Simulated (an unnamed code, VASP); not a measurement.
## Two plane-wave programs on Ni2F3

```
CELL_PARAMETERS angstrom
3.23083 0.00000 0.00000
-1.61542 2.79798 0.00000
0.00000 0.00000 7.13214
ATOMIC_POSITIONS crystal
Ni 0.33333 0.66667 0.19199
Ni 0.66667 0.33333 0.80801
F 0.00000 0.00000 0.00000
F 0.33333 0.66667 0.69805
F 0.66667 0.33333 0.30195
```

Alike in both runs: functional PBE; k mesh 12 × 12 × 6; occupations gaussian, width 0.1 eV; collinear spin.

The unnamed code relaxed the structure, and its values are those at the end. VASP's run is a single point on that final structure, the one shown.

|  | VASP | unnamed code |
| --- | --- | --- |
| version | VASP 6.6.1 | unnamed code |
| potentials or method | VASP PAW PBE potentials, release 64 (Ni, F) | scalar-relativistic, plane waves, PAW |
| plane-wave cutoff (eV) | 520 | 420 |
| valence electrons in the cell | 41 | 57 |

VASP gave:

| Quantity | Value |
| --- | --- |
| gap on the k mesh at the Fermi level (eV) | none |
| pressure (GPa) | -0.1 |
| rms of the force components (eV/Å) | 0.005 |
| net moment per atom (μB) | 0.60 |
| size of the moment on the site where the two differ most (μB) | 1.36 |

Estimate the unnamed code's values.

gap on the k mesh at the Fermi level (eV): none; pressure (GPa): 0.0; rms of the force components (eV/Å): 0.000; net moment per atom (μB): 0.60; size of the moment on the site where the two differ most (μB): 1.32.

Site moments also hang on the region over which each program counts them. A gap of «none» marks a metal or a gap that the smearing closes. The functional is the same, so the differences come from potentials, cutoffs and numerics. VASP's potentials hold 41 valence electrons a cell and the unnamed code's 57, so a difference there can come from the potentials and not from the codes.

Run times:

|  | unnamed code | VASP |
| --- | --- | --- |
| wall time | 205 s | not given |
| run on | 1 thread | 1 core |
| processor | Intel Xeon 6975P-C (Granite Rapids) | Intel Xeon 8481C |
| launch command | `dft run input.yaml --threads 1 --pin off --max-ram 2560MiB --backend cpu --events-out ev --progress --plain --runs-dir out` | `mpirun -np 1 vasp_std > vasp.out` |

Each run was timed once on a shared host, so it is rough. The unnamed code's time covers its whole relaxation, of 13 steps. The unnamed code was a development build. These times show the scale of the cost.
